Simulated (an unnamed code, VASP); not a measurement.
**Two plane-wave programs on TaC**

Contents of INCAR:

```
ALGO     = Normal         # electronic algorithm
EDIFF    = 1E-6           # SCF threshold, eV
ENCUT    = 700            # plane-wave cutoff, eV
GGA      = RE             # functional
GGA_COMPAT= F            
ISIF     = 2              # what is computed and relaxed
ISMEAR   = -1             # smearing method
LASPH    = T              # aspherical terms in the spheres
LCHARG   = F              # write CHGCAR
LREAL    = F              # projectors in reciprocal space
LWAVE    = F              # write WAVECAR
NBANDS   = 16             # bands
NELM     = 120            # most SCF steps
PREC     = Accurate       # precision mode
SIGMA    = 0.05           # smearing width, eV
```

The input KPOINTS:

```
k-points
0
Gamma
  10 10 10
```

File POSCAR:

```
TaC
1.0
    0.0000000000      2.2665993042      2.2665993042
    2.2665993042      0.0000000000      2.2665993042
    2.2665993042      2.2665993042      0.0000000000
Ta C
1 1
Direct
    0.0000000000      0.0000000000      0.0000000000
    0.5000000000      0.5000000000      0.5000000000
```

The input input.yaml:

```yaml
crystal:
  lattice:
    - [0.0, 2.2665993042, 2.2665993042]
    - [2.2665993042, 0.0, 2.2665993042]
    - [2.2665993042, 2.2665993042, 0.0]
  atoms:
    - { symbol: Ta, position: [0.0, 0.0, 0.0] }
    - { symbol: C, position: [0.5, 0.5, 0.5] }
hamiltonian:
  xc: revpbe
  pseudopotentials: { kind: paw }
kpoints:
  mp_grid: { grid: [10, 10, 10] }
scf:
  occupations: { method: fermi_dirac, width: 0.05 }
output:
  forces: true
  stress: true
  eigenvalues: true
  write_density: true
  write_potential: true
  elf: true
  volumetric_format: npy
```

Alike in both runs: task single point; functional revPBE; k mesh 10 × 10 × 10; occupations fermi-dirac, width 0.05 eV; no spin polarisation.

|  | VASP | unnamed code |
| --- | --- | --- |
| version | VASP 6.6.1 | unnamed code |
| potentials or method | VASP PAW PBE potentials, release 64 (Ta_sv_GW, C) | unnamed-code PAW |
| plane-wave cutoff (eV) | 700 | 420 |
| valence electrons in the cell | 17 | 17 |

The unnamed code gave:

| Property | Result |
| --- | --- |
| gap on the k mesh at the Fermi level (eV) | none |
| pressure (GPa) | -8.7 |

Which values does VASP return?

gap on the k mesh at the Fermi level (eV): none; pressure (GPa): -8.8.

VASP's potentials were made for PBE, not for revPBE. A gap of «none» marks a metal or a gap that the smearing closes.

Neither program's run includes spin-orbit coupling.

Time and hardware:

|  | VASP | unnamed code |
| --- | --- | --- |
| wall time | not given | 0.76 s |
| run on | 1 core | 2 threads |
| processor | Intel Xeon Platinum 8375C (Ice Lake) | Arm Neoverse V2 |
| launch command | `mpirun -np 1 vasp_std > vasp.out` | `dft run input.yaml --threads 2 --pin off --max-ram 5120MiB --backend cpu --events-out ev --progress --plain --runs-dir out` |

Each run was timed once on a shared host, so it is rough. A run may also have computed things that aren't shown. The unnamed code was a development build.
